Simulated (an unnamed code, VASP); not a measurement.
HfO2: VASP and the unnamed code over several settings

```
Hf O
1.0
     5.18535    0.00000    0.00000
     0.00000    5.25394    0.00000
    -0.86996    0.00000    5.28248
Hf O
4 8
Direct
  0.27550 0.46030 0.70800
  0.72450 0.96030 0.79200
  0.72450 0.53970 0.29200
  0.27550 0.03970 0.20800
  0.07420 0.16840 0.84670
  0.92580 0.66840 0.65330
  0.92580 0.83160 0.15330
  0.07420 0.33160 0.34670
  0.44870 0.74190 0.98010
  0.55130 0.24190 0.51990
  0.55130 0.25810 0.01990
  0.44870 0.75810 0.48010
```

Single points on this cell with VASP 6.6.1 and the unnamed code. Each row is one pair of runs. Alike in all rows: spin: off; k mesh: 5 × 5 × 5; smearing: fermi-dirac, width 0.05 eV; VASP's potentials, cutoff: VASP PAW PBE potentials, release 64 (Hf_pv, O), 520 eV; the unnamed code's potentials, cutoff: unnamed-code PAW, 420 eV.

| level | gap on the k mesh at the Fermi level (eV), VASP | gap on the k mesh at the Fermi level (eV), the unnamed code | least direct gap on the mesh (eV), VASP | least direct gap on the mesh (eV), the unnamed code | pressure (GPa), VASP | pressure (GPa), the unnamed code |
| --- | --- | --- | --- | --- | --- | --- |
| PBEsol+D3(BJ) | 3.93 | 3.97 | 4.00 | 4.04 | -15.9 | -13.1 |
| PBE | 4.03 | 4.07 | 4.10 | 4.14 | -6.4 | -3.4 |
| RPBE+D4 | 4.11 | 4.16 | 4.18 | 4.23 | -8.3 | -5.3 |

Gap on the k mesh at the fermi level (eV): the two programs differ by at most 0.049; least direct gap on the mesh (eV): the two programs differ by at most 0.046; pressure (GPa): the two programs differ by at most 3.06.

VASP's potentials hold 88 valence electrons a cell and the unnamed code's 152, so a difference there can come from the potentials and not from the codes.

Neither program's run includes spin-orbit coupling. Noted on the unnamed code's runs: odd divisions of the mesh miss points on the zone boundary, where band edges often lie, so the gap on the mesh can be too wide.

Wall times: PBE single point in the unnamed code, 14 s on 2 threads; RPBE+D4 single point in the unnamed code, 16 s on 2 threads; PBEsol+D3(BJ) single point in the unnamed code, 18 s on 2 threads. They ran on various Arm Neoverse and Intel Xeon processors. The hosts were shared, and the unnamed code was a development build.
